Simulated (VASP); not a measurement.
# Na: relaxation of cell and atoms with PBEsol

Na:

```
Na
1.0
     0.00000    1.52357    1.52357
     1.52357    0.00000    1.52357
     1.52357    1.52357    0.00000
Na
1
Direct
  0.00000 0.00000 0.00000
```

This isn't the form of Na at room conditions, which is bcc.

```
Program                : VASP 6.6.1
Task                   : relaxation of cell and atoms
Functional             : PBEsol
Potentials or basis    : VASP PAW PBE potentials, release 64 (Na_pv)
Cutoff                 : 500 eV
k mesh                 : 22 × 22 × 22
Occupations            : gaussian, width 0.1 eV
Spin                   : no spin polarisation
Target pressure        : 300 GPa
Dipole correction      : no
Further INCAR settings : ALGO = Normal; EDIFF = 1e-07; IBRION = 2; EDIFFG = -0.004; NSW = 70; ISIF = 3
```

```json
{
 "Relaxed volume": "7.10 Å³/atom",
 "Relaxed cell": "a = 2.157 Å, b = 2.157 Å, c = 2.157 Å, α = 60.00°, β = 60.00°, γ = 60.00°",
 "Space group after relaxing (to 0.1 Å)": "Fm-3m (No. 225)",
 "Energy change on relaxing (the run minimises the enthalpy)": "-47.0 meV/atom",
 "Ionic steps": "3",
 "Pressure after relaxing": "300.0 GPa",
 "Band gap on the k mesh": "zero (an odd number of electrons rules out a gap without spin polarisation)"
}
```

Step by step:
```
step  energy change (eV)  largest force (eV/Å)  pressure (GPa)  volume (Å³)
   1              0.0000                0.0000          302.80         7.07
   2             -0.2353                0.0000          288.82         7.20
   3             -0.0470                0.0000          299.99         7.10
```

Final structure:
```yaml
crystal:
  lattice:
    - [0.00000, 1.52536, 1.52536]
    - [1.52536, 0.00000, 1.52536]
    - [1.52536, 1.52536, 0.00000]
  atoms:
    - { symbol: Na, position: [0.00000, 0.00000, 0.00000] }
```

Levels at points of the mesh, in eV from the Fermi level:
```
           k point  band 1  band 2  band 3  band 4  band 5  band 6  band 7
(0.00, 0.00, 0.00)  -28.36  -28.36  -28.36   -8.75   23.28   23.28   23.28
(0.50, 0.00, 0.00)  -31.85  -28.69  -28.69    1.50    2.00   20.44   20.44
(0.50, 0.50, 0.00)  -31.44  -29.38  -29.38    1.30    5.89    8.96   20.90
```

It took 15 s on 1 thread of Intel Xeon 8481C (shared host), peak memory 0.12 GiB.

Caveat: the cell is relaxed towards a set pressure, so the run minimises the enthalpy, not the energy; the PAW data sets were made with another functional, which shifts forces and pressure a little.
